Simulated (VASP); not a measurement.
The system is ZnSe4.

```
CELL_PARAMETERS angstrom
-3.12660 3.12660 3.12660
3.12660 -3.12660 3.12660
3.12660 3.12660 -3.12660
ATOMIC_POSITIONS crystal
Zn 0.00000 0.00000 0.00000
Se 0.00000 0.00000 0.50000
Se 0.50000 0.00000 0.00000
Se 0.50000 0.50000 0.50000
Se 0.00000 0.50000 0.00000
```

The cell was generated, and may not be a known phase.

- Program: VASP 6.6.1
- Task: relaxation of cell and atoms
- Functional: PBE
- Potentials or basis: VASP PAW PBE potentials, release 64 (Zn, Se)
- Cutoff: 500 eV
- k mesh: 4 × 4 × 4
- Occupations: gaussian, width 0.2 eV
- Spin: no spin polarisation

At the start: pressure -2.6 GPa; volume 24.45 Å³/atom.

Task: How do energy, volume and symmetry change on relaxing?

Result: Over 3 steps the energy falls by 9.9 meV/atom and the volume is 23.29 Å³/atom (-4.8 %); space group Im-3m (No. 229, to 0.1 Å) before and after.

Step by step:
| step | energy change (eV) | largest force (eV/Å) | pressure (GPa) | volume (Å³) |
| --- | --- | --- | --- | --- |
| 1 | 0.0000 | 0.0000 | -2.61 | 122.26 |
| 2 | -0.0478 | 0.0000 | 0.58 | 115.36 |
| 3 | -0.0497 | 0.0000 | 0.00 | 116.43 |

Final structure:
```
CELL_PARAMETERS angstrom
-3.07610 3.07610 3.07610
3.07610 -3.07610 3.07610
3.07610 3.07610 -3.07610
ATOMIC_POSITIONS crystal
Zn 0.00000 0.00000 0.00000
Se 0.00000 0.00000 0.50000
Se 0.50000 0.00000 0.00000
Se 0.50000 0.50000 0.50000
Se 0.00000 0.50000 0.00000
```

Time and hardware: the PBE cell relaxation behind this (5 atoms in its input) took 86 s (wall time) on one MPI rank of Intel Xeon 8481C. The command was `mpirun -np 1 vasp_std > vasp.out`. The host was shared with other jobs.
